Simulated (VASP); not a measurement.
# Si2Ni (Pnnm) in VASP: a series of runs

The runs below take Si2Ni through single point, relaxation of cell and atoms, with PBE.

Everything below comes from runs of VASP 6.6.1. Logs are shortened: lines on timing, memory, paths and dates and some standing lists are left out, and cuts for length are marked.

## Step 1: The cell of the first run

The structure is orthorhombic, space group Pnnm (No. 58). Conventional cell: a = 5.558 Å, b = 5.614 Å, c = 2.637 Å, α = 90.00°, β = 90.00°, γ = 90.00°. Within 4.1 Å of Si (site symmetry m) lie 8 Ni at 2.32 to 4.05 Å and 14 Si at 2.40 to 3.82 Å. Within 3.1 Å of Ni (site symmetry 2/m) lie 6 Si at 2.32 to 2.35 Å and 2 Ni at 2.64 Å.

## Step 2: Single point, PBE

File INCAR:

```
SYSTEM = Si2Ni
  PREC = Accurate
  ENCUT = 520
  EDIFF = 1E-7
  ISMEAR = 0
  SIGMA = 0.1
  LREAL = .False.
  LASPH = .True.
  NELM = 60
  ALGO = Normal
  ISIF = 2
  LWAVE = .False.
  LCHARG = .False.
  GGA = PE
  NBANDS = 27
```

File KPOINTS:

```
Automatic mesh
0
Gamma
  4 4 6
  0 0 0
```

File POSCAR:

```
Si2Ni
1.0
    5.5578406447      0.0000000000      0.0000000000
    0.0000000000      5.6135285688      0.0000000000
    0.0000000000      0.0000000000      2.6372416704
Si Ni
4 2
Direct
    0.1783171535      0.3794324718      0.0000000000
    0.8216828465      0.6205675282      0.0000000000
    0.6783171535      0.1205675282      0.5000000000
    0.3216828465      0.8794324718      0.5000000000
    0.0000000000      0.0000000000      0.0000000000
    0.5000000000      0.5000000000      0.5000000000
```

Potentials or basis: VASP PAW PBE potentials, release 64 (Si, Ni).

The run is started by

```
$ cat potpaw_PBE.64/Si/POTCAR potpaw_PBE.64/Ni/POTCAR > POTCAR
$ mpirun -np 1 vasp_std > vasp.out
```

OUTCAR:

```text
SYSTEM = Si2Ni
   PREC = Accurate
   ENCUT = 520
   EDIFF = 1E-7
   ISMEAR = 0
   LREAL = .False.
   LASPH = .True.
   NELM = 60
   ISIF = 2
   GGA = PE

 ion  position               nearest neighbor table
   1  0.178  0.379  0.000-   6 2.32   6 2.32   5 2.35   2 2.40
   2  0.822  0.621  0.000-   6 2.32   6 2.32   5 2.35   1 2.40
   3  0.678  0.121  0.500-   5 2.32   5 2.32   6 2.35   4 2.40
   4  0.322  0.879  0.500-   5 2.32   5 2.32   6 2.35   3 2.40
   5  0.000  0.000  0.000-   3 2.32   4 2.32   3 2.32   4 2.32   1 2.35   2 2.35
   6  0.500  0.500  0.500-   1 2.32   2 2.32   1 2.32   2 2.32   3 2.35   4 2.35

  LATTYP: Found a simple orthorhombic cell.
 ALAT       =     2.6372416704
 B/A-ratio  =     2.1074445725
 C/A-ratio  =     2.1285605456

  Lattice vectors:

 A1 = (   0.0000000000,   0.0000000000,   2.6372416704)
 A2 = (   5.5578406447,   0.0000000000,   0.0000000000)
 A3 = (   0.0000000000,   5.6135285688,   0.0000000000)

Analysis of symmetry for initial positions (statically):
=====================================================================
 Subroutine PRICEL returns:
 Original cell was already a primitive cell.

 Routine SETGRP: Setting up the symmetry group for a
 simple orthorhombic supercell.

 Subroutine GETGRP returns: Found  8 space group operations
 (whereof  4 operations were pure point group operations)
 out of a pool of  8 trial point group operations.

The static configuration has the point symmetry C_2h.
 The point group associated with its full space group is D_2h.

Analysis of symmetry for dynamics (positions and initial velocities):
=====================================================================
 Subroutine PRICEL returns:
 Original cell was already a primitive cell.

 Routine SETGRP: Setting up the symmetry group for a
 simple orthorhombic supercell.

 Subroutine GETGRP returns: Found  8 space group operations
 (whereof  4 operations were pure point group operations)
 out of a pool of  8 trial point group operations.

The dynamic configuration has the point symmetry C_2h.
 The point group associated with its full space group is D_2h.

 Subroutine INISYM returns: Found  8 space group operations
 (whereof  4 operations are pure point group operations),
 and found     1 'primitive' translations

----------------------------------------------------------------------------------------

                                     Primitive cell

  volume of cell :      82.2796

  direct lattice vectors                    reciprocal lattice vectors
     5.557840645  0.000000000  0.000000000     0.179925994  0.000000000  0.000000000
     0.000000000  5.613528569  0.000000000     0.000000000  0.178141073  0.000000000
     0.000000000  0.000000000  2.637241670     0.000000000  0.000000000  0.379184059

  length of vectors
     5.557840645  5.613528569  2.637241670     0.179925994  0.178141073  0.379184059

  position of ions in fractional coordinates (direct lattice)
     0.178317153  0.379432472  0.000000000
     0.821682847  0.620567528  0.000000000
     0.678317153  0.120567528  0.500000000
     0.321682847  0.879432472  0.500000000
     0.000000000  0.000000000  0.000000000
     0.500000000  0.500000000  0.500000000

  ion indices of the primitive-cell ions
   primitive index   ion index
                 1           1
                 2           2
                 3           3
                 4           4
                 5           5
                 6           6

----------------------------------------------------------------------------------------

 KPOINTS: Automatic mesh

Automatic generation of k-mesh.
 Grid dimensions read from file:
 generate k-points for:    4    4    6

 Generating k-lattice:

  Cartesian coordinates                     Fractional coordinates (reciprocal lattice)
     0.044981498  0.000000000  0.000000000     0.250000000  0.000000000  0.000000000
     0.000000000  0.044535268  0.000000000     0.000000000  0.250000000  0.000000000
     0.000000000  0.000000000  0.063197343     0.000000000  0.000000000  0.166666667

  Length of vectors
     0.044981498  0.044535268  0.063197343

  Shift w.r.t. Gamma in fractional coordinates (k-lattice)
     0.000000000  0.000000000  0.000000000

 Subroutine IBZKPT returns following result:
 ===========================================

 Found     36 irreducible k-points:

 Following reciprocal coordinates:
            Coordinates               Weight
  0.000000  0.000000  0.000000      1.000000
  0.250000  0.000000  0.000000      2.000000
  0.500000  0.000000  0.000000      1.000000
  0.000000  0.250000  0.000000      2.000000
  0.250000  0.250000  0.000000      4.000000
  0.500000  0.250000  0.000000      2.000000
[... 16 lines left out ...]
  0.250000  0.250000  0.333333      8.000000
  0.500000  0.250000  0.333333      4.000000
 [... further k-points ...]
   k-points           NKPTS =     36   k-points in BZ     NKDIM =     36   number of bands    NBANDS=     27
   number of dos      NEDOS =    301   number of ions     NIONS =      6
   total plane-waves  NPLWV =  35280
   dimension x,y,z NGX =    42 NGY =   42 NGZ =   20
   dimension x,y,z NGXF=    84 NGYF=   84 NGZF=   40
   ions per type =               4   2
   NGX,Y,Z   is equivalent  to a cutoff of  12.56, 12.44, 12.61 a.u.
   NGXF,Y,Z  is equivalent  to a cutoff of  25.13, 24.88, 25.22 a.u.
 SYSTEM =  Si2Ni
   PREC   = accura    normal or accurate (medium, high low for compatibility)
   ISTART =      0    job   : 0-new  1-cont  2-samecut
   ICHARG =      2    charge: 1-file 2-atom 10-const
   ISPIN  =      1    spin polarized calculation?
   LNONCOLLINEAR =      F non collinear calculations
   LSORBIT =      F    spin-orbit coupling
   LASPH  =      T    aspherical Exc in radial PAW
   ENCUT  =  520.0 eV  38.22 Ry    6.18 a.u.  10.33 10.44  4.90*2*pi/ulx,y,z
   NELM   =     60;   NELMIN=  2; NELMDL= -5     # of ELM steps
   EDIFF  = 0.1E-06   stopping-criterion for ELM
   LREAL  =      F    real-space projection
   EDIFFG = 0.1E-05   stopping-criterion for IOM
   NSW    =      0    number of steps for IOM
   IBRION =     -1    ionic relax: 0-MD 1-quasi-New 2-CG
   NFREE  =      0    steps in history (QN), initial steepest desc. (CG)
   ISIF   =      2    stress and relaxation
   ISYM   =      2    0-nonsym 1-usesym 2-fastsym
   POTIM  = 0.5000    time-step for ionic-motion
   TEBEG  =    0.0;   TEEND  =   0.0 temperature during run
   PSTRESS=    0.0 pullay stress
   NELECT =      36.0000    total number of electrons
   NUPDOWN=      -1.0000    fix difference up-down
   EMIN   =  10.00;   EMAX   =-10.00  energy-range for DOS
   EFERMI =   0.00;   METHOD = LEGACY
   ISMEAR =     0;   SIGMA  =   0.10  broadening in eV -4-tet -1-fermi 0-gaus
   EFERMI_NEDOS =   21; number of points for ismear=-14 and -15
   IALGO  =     38    algorithm
   IMIX   =      4    mixing-type and parameters
     AMIX     =   0.40;   BMIX     =  1.00
     AMIX_MAG =   1.60;   BMIX_MAG =  1.00
  volume/ion in A,a.u.               =      13.71        92.54
  Fermi-wavevector in a.u.,A,eV,Ry     =   1.242830  2.348608 21.015913  1.544626
  Thomas-Fermi vector in A             =   2.377167
   LORBIT       =      0    0 simple, 1 ext, 2 COOP (PROOUT), +10 PAW based schemes
   GGA     = PE    functional components
   LHFCALC =     F    Hartree Fock is set to
   AEXX    =    0.0000 exact exchange contribution
   IVDW    =     0    specifies the selected vdW correction
   LEPSILON=     F    determine dielectric tensor
   LRPA    =     F    only Hartree local field effects (RPA)
 non-spin polarized calculation
 Gauss-broadening in eV      SIGMA  =   0.10
  energy-cutoff  :      520.00
  volume of cell :       82.28
 maximum number of plane-waves:      2240
 NGX is ok and might be reduce to    42

 number of electron      35.9999956 magnetization

 Free energy of the ion-electron system (eV)
  ---------------------------------------------------
  ext. energy  EPLUGINS =         0.00000000
  ---------------------------------------------------
  free energy    TOTEN  =       -34.02904990 eV

  energy without entropy =      -34.02077121  energy(sigma->0) =      -34.02491055

 E-fermi :   9.0390     XC(G=0): -11.4955

 val. band max:        9.0037483267   @ k =   0.0000   0.2500   0.5000
 cond. band min:       9.0952808949   @ k =   0.2500   0.5000   0.3333
 fundamental gap:      0.0915325682
 Fermi energy:         9.0390402638

 k-point     1 :       0.0000    0.0000    0.0000
  band No.  band energies     occupation
      1      -3.5716      2.00000
      2      -0.3022      2.00000
      3       0.4272      2.00000
      4       1.1494      2.00000
      5       2.6019      2.00000
      6       3.9012      2.00000
[... 19 lines left out ...]
     26      17.7898      0.00000
     27      18.1045      0.00000

 k-point     2 :       0.2500    0.0000    0.0000
  band No.  band energies     occupation
      1      -3.2826      2.00000
      2      -1.1609      2.00000
      3       0.4881      2.00000
      4       1.2058      2.00000
      5       3.4754      2.00000
      6       3.6001      2.00000
[... 19 lines left out ...]
     26      17.0824      0.00000
     27      17.8695      0.00000

 k-point     3 :       0.5000    0.0000    0.0000
  band No.  band energies     occupation
      1      -2.4378      2.00000
      2      -2.4378      2.00000
      3       1.0033      2.00000
      4       1.0033      2.00000
      5       3.0217      2.00000
      6       3.0217      2.00000
[... 594 lines left out ...]
      1      -0.7528      2.00000
      2       0.8262      2.00000
      3       1.8263      2.00000
      4       2.9344      2.00000
      5       4.9112      2.00000
      6       5.1250      2.00000
[... 19 lines left out ...]
     26      14.5863      0.00000
     27      15.6244      0.00000

 k-point    24 :       0.5000    0.2500    0.3333
  band No.  band energies     occupation
      1      -0.0216      2.00000
      2      -0.0216      2.00000
      3       2.1715      2.00000
      4       2.1715      2.00000
      5       5.0995      2.00000
      6       5.0995      2.00000
[... 19 lines left out ...]
     26      14.2237      0.00000
     27      16.1263      0.00000

 [... further k-points ...]

------------------------ aborting loop because EDIFF is reached ----------------------------------------

  FORCE on cell =-STRESS in cart. coord.  units (eV):
  Direction    XX          YY          ZZ          XY          YZ          ZX
  --------------------------------------------------------------------------------------
  -------------------------------------------------------------------------------------
  Total        0.0721164     -0.0608271     -0.0372105     -0.0000000      0.0000000      0.0000000
  in kB        1.4042759     -1.1844472     -0.7245753     -0.0000000      0.0000000      0.0000000
  external PRESSURE =      -0.1682489 kB  Pullay stress =       0.0000000 kB

 VOLUME and BASIS-vectors are now :
 -----------------------------------------------------------------------------
  energy-cutoff  :      520.00
  volume of cell :       82.28
      direct lattice vectors                 reciprocal lattice vectors
     5.557840645  0.000000000  0.000000000     0.179925994  0.000000000  0.000000000
     0.000000000  5.613528569  0.000000000     0.000000000  0.178141073  0.000000000
     0.000000000  0.000000000  2.637241670     0.000000000  0.000000000  0.379184059

 POSITION                                       TOTAL-FORCE (eV/Angst)
 -----------------------------------------------------------------------------------
      0.99106      2.12996      0.00000        -0.004582     -0.002100     -0.000000
      4.56678      3.48357      0.00000         0.004582      0.002100      0.000000
      3.76998      0.67681      1.31862        -0.004582      0.002100     -0.000000
      1.78786      4.93672      1.31862         0.004582     -0.002100      0.000000
      0.00000      0.00000      0.00000         0.000000      0.000000      0.000000
      2.77892      2.80676      1.31862         0.000000      0.000000      0.000000
 -----------------------------------------------------------------------------------
    total drift:                                0.000000     -0.000000     -0.000000

  FREE ENERGIE OF THE ION-ELECTRON SYSTEM (eV)
  ---------------------------------------------------
  free  energy   TOTEN  =       -34.0290498954 eV

  energy  without entropy=      -34.0207712082  energy(sigma->0) =      -34.02491055
```

Run time: 34 s. Hardware: 1 thread of Intel Xeon 6975P-C (Granite Rapids), shared host; peak memory 0.22 GiB.

What came out:

```
Free energy            : -34.0290 eV
Pressure               : 0.0 GPa
Largest force          : 0.005 eV/Å
Band gap on the k mesh : zero (bands 18 and 19 overlap by 0.94 eV)
```

Forces in eV/Å, atoms in the order of the input:
```
Si  -0.005 -0.002  0.000
Si   0.005  0.002  0.000
Si  -0.005  0.002  0.000
Si   0.005 -0.002  0.000
Ni   0.000  0.000  0.000
Ni   0.000  0.000  0.000
```

Levels at points of the mesh, in eV from the Fermi level:
```csv
k point,band 16,band 17,band 18,band 19,band 20,band 21
"(0.00, 0.00, 0.00)",-1.91,-1.55,-1.49,0.48,5.19,6.01
"(0.50, 0.00, 0.00)",-1.52,-1.38,-1.38,3.41,3.41,3.50
"(0.00, 0.50, 0.00)",-1.53,-0.84,-0.84,2.56,2.56,3.79
"(0.50, 0.50, 0.00)",-1.52,-1.01,-1.01,0.99,0.99,3.08
"(0.00, 0.00, 0.50)",-1.45,-1.30,-1.30,-0.24,-0.24,2.08
"(0.50, 0.00, 0.50)",-1.44,-1.09,-1.09,0.06,0.06,1.60
"(0.00, 0.50, 0.50)",-1.55,-0.73,-0.73,0.80,0.80,1.84
"(0.50, 0.50, 0.50)",-2.18,-0.32,-0.32,1.85,1.85,3.04
```

Caveat: the k points lie up to 0.40 Å⁻¹ apart, too coarse for converged energies and pressures of a metal. Spin polarisation is off, so any magnetic state and its effect on volume and gap are missing.

## Step 3: Relaxation of cell and atoms, PBE

This run uses another cell than the first one, of 12.46 Å³/atom.

File INCAR:

```
  PREC = Accurate
  ENCUT = 600
  EDIFF = 1E-6
  ISMEAR = 0
  SIGMA = 0.1
  LREAL = F
  LASPH = T
  NELM = 60
  ALGO = Normal
  ISIF = 3
  LWAVE = F
  LCHARG = F
  GGA = PE
  IBRION = 2
  NSW = 90
  EDIFFG = -0.04
```

File KPOINTS:

```
Automatic mesh
0
Gamma
  4 4 6
```

File POSCAR:

```
Si2Ni
1.0
    4.3153907135      0.0000000000      0.0000000000
    0.0000000000      5.2669010630      0.0000000000
    0.0000000000      0.0000000000      3.2879537219
Si Ni
4 2
Direct
    0.2004000000      0.3787000000      0.0000000000
    0.7996000000      0.6213000000      0.0000000000
    0.7004000000      0.1213000000      0.5000000000
    0.2996000000      0.8787000000      0.5000000000
    0.0000000000      0.0000000000      0.0000000000
    0.5000000000      0.5000000000      0.5000000000
```

Potentials or basis: VASP PAW PBE potentials, release 64 (Si, Ni).

The run is started by

```
$ cat potpaw_PBE.64/Si/POTCAR potpaw_PBE.64/Ni/POTCAR > POTCAR
$ mpirun -np 1 vasp_std > vasp.out
```

Wall time 11 min (1 thread of Intel Xeon 6975P-C (Granite Rapids), shared host); peak memory 0.24 GiB.

Results (log left out):

* Free energy: -34.0235 eV
* Relaxed volume: 13.72 Å³/atom
* Relaxed cell: a = 5.557 Å, b = 5.608 Å, c = 2.641 Å, α = 90.00°, β = 90.00°, γ = 90.00°
* Space group after relaxing (to 0.1 Å): Pnnm (No. 58)
* Energy gained by relaxing: 487.0 meV/atom
* Ionic steps: 31
* Pressure after relaxing: -0.2 GPa
* Largest force after relaxing: 0.037 eV/Å
* Band gap on the k mesh: zero (bands 18 and 19 overlap by 0.94 eV)

Forces on the atoms (eV/Å):
```
Si  -0.006  0.036  0.000
Si   0.006 -0.036  0.000
Si  -0.006 -0.036  0.000
Si   0.006  0.036  0.000
Ni   0.000  0.000  0.000
Ni   0.000  0.000  0.000
```

Stress tensor (GPa, compression positive):
```
-0.18  0.00  0.00
 0.00  0.16  0.00
 0.00  0.00 -0.43
```

The path:
| step | energy change (eV) | largest force (eV/Å) | pressure (GPa) | volume (Å³) |
| --- | --- | --- | --- | --- |
| 1 | 0.0000 | 1.9123 | 34.15 | 74.73 |
| 2 | -0.6433 | 0.1682 | -14.86 | 107.19 |
| 3 | -1.5679 | 0.2491 | -1.48 | 90.43 |
| 4 | -1.5908 | 0.2466 | -0.97 | 90.09 |
| 5 | -1.6720 | 0.3346 | -0.48 | 89.47 |
| 6 | -1.8706 | 0.7694 | 1.35 | 87.35 |
| 7 | -1.7167 | 1.8591 | 8.94 | 81.92 |
| 8 | -1.9340 | 1.1132 | 3.01 | 85.79 |
| 9 | -1.9161 | 1.4654 | 5.40 | 83.95 |
| 10 | -1.9432 | 1.2851 | 3.97 | 84.95 |
| 11 | -1.9704 | 1.2615 | 3.56 | 85.00 |
| 12 | -2.0335 | 1.1913 | 2.67 | 85.12 |
| 13 | -2.0770 | 1.1247 | 1.18 | 85.22 |
| 14 | -2.0818 | 1.1243 | 0.78 | 85.21 |
| 15 | -2.1415 | 1.0508 | 0.11 | 85.37 |
| 16 | -2.2778 | 0.9044 | -1.55 | 85.83 |
| 17 | -2.3751 | 1.0378 | -3.83 | 86.69 |
| 18 | -2.4482 | 1.0491 | -3.31 | 86.08 |
| 19 | -2.6022 | 1.0272 | -1.64 | 84.22 |
| 20 | -2.3708 | 1.9214 | 4.90 | 80.47 |
| 21 | -2.6125 | 1.0927 | -0.79 | 83.54 |
| 22 | -2.7778 | 0.7738 | -0.30 | 82.75 |
| 23 | -2.8812 | 0.4044 | 1.12 | 81.62 |
| 24 | -2.8832 | 0.3621 | 1.43 | 81.42 |
| 25 | -2.8987 | 0.2723 | 0.24 | 82.06 |
| 26 | -2.9066 | 0.1793 | -1.19 | 82.87 |
| 27 | -2.9158 | 0.1171 | -0.45 | 82.49 |
| 28 | -2.9200 | 0.0872 | 0.36 | 82.05 |
| 29 | -2.9200 | 0.0893 | 0.36 | 82.01 |
| 30 | -2.9215 | 0.0574 | 0.10 | 82.18 |
| 31 | -2.9218 | 0.0365 | -0.15 | 82.31 |

Final structure:
```
Si Ni
1.0
     5.55741    0.00000    0.00000
     0.00000    5.60818    0.00000
     0.00000    0.00000    2.64086
Si Ni
4 2
Direct
  0.17838 0.37871 0.00000
  0.82162 0.62129 0.00000
  0.67838 0.12129 0.50000
  0.32162 0.87871 0.50000
  0.00000 0.00000 0.00000
  0.50000 0.50000 0.50000
```

Levels at points of the mesh, in eV from the Fermi level:
```tsv
k point	band 14	band 15	band 16	band 17	band 18	band 19	band 20	band 21	band 22
(0.00, 0.00, 0.00)	-2.00	-1.94	-1.91	-1.56	-1.50	0.49	5.20	6.04	6.53
(0.50, 0.00, 0.00)	-2.04	-1.53	-1.53	-1.36	-1.36	3.42	3.42	3.53	3.53
(0.00, 0.50, 0.00)	-2.03	-1.53	-1.53	-0.83	-0.83	2.59	2.59	3.81	3.81
(0.50, 0.50, 0.00)	-2.04	-1.53	-1.53	-1.00	-1.00	1.00	1.00	3.09	3.09
(0.00, 0.00, 0.50)	-1.92	-1.44	-1.44	-1.31	-1.31	-0.23	-0.23	2.08	2.08
(0.50, 0.00, 0.50)	-2.40	-1.44	-1.44	-1.09	-1.09	0.06	0.06	1.60	1.60
(0.00, 0.50, 0.50)	-2.38	-1.55	-1.55	-0.73	-0.73	0.80	0.80	1.84	1.84
(0.50, 0.50, 0.50)	-2.19	-2.18	-2.18	-0.33	-0.33	1.84	1.84	3.06	3.06
```

Caveat: the k points lie up to 0.40 Å⁻¹ apart in the final cell, too coarse for converged energies and pressures of a metal; a cell axis changed by over 15 % at a fixed basis, so the end point is rough.

(Part 1 of 2 ends here.)

The gap in the log of VASP goes by the Fermi energy; the results here count the filled bands.